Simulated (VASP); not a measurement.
CsH: single point with r2SCAN

Crystal: CsH.

```
Cs H
1.0
     0.00000    3.49517    3.49517
     3.49517    0.00000    3.49517
     3.49517    3.49517    0.00000
Cs H
1 1
Cartesian
  0.0000 0.0000 0.0000
  1.7476 1.7476 1.7476
```

```
Program                : VASP 6.6.1
Task                   : single point
Functional             : r2SCAN
Potentials or basis    : VASP PAW PBE potentials, release 64 (Cs_sv, H)
Cutoff                 : 550 eV
k mesh                 : 6 × 6 × 6
Occupations            : gaussian, width 0.01 eV
Spin                   : no spin polarisation
Dipole correction      : no
Further INCAR settings : ALGO = Normal; EDIFF = 1e-06; NBANDS = 12
```

* Pressure: 0.0 GPa
* Band gap on the k mesh: 3.15 eV (least direct gap 3.18 eV)

Levels at points of the mesh, in eV from the valence-band top:
```csv
k point,band 3,band 4,band 5,band 6,band 7,band 8
"(0.00, 0.00, 0.00)",-8.05,-8.05,-1.01,4.48,5.58,5.58
"(0.50, 0.00, 0.00)",-8.10,-8.10,-0.26,3.93,5.48,5.48
"(0.50, 0.50, 0.00)",-8.18,-8.18,-0.03,3.15,4.68,8.11
```

Wall time 110 s on 1 thread of Intel Xeon 8481C, on a shared host, peak memory 0.26 GiB.

Caveat: the structure was generated, so it needn't be the stable form of CsH; the PAW data sets were made with another functional, which shifts forces and pressure a little; spin-orbit coupling is left out, which moves the levels of the heavy elements. A k mesh can miss the band edges.
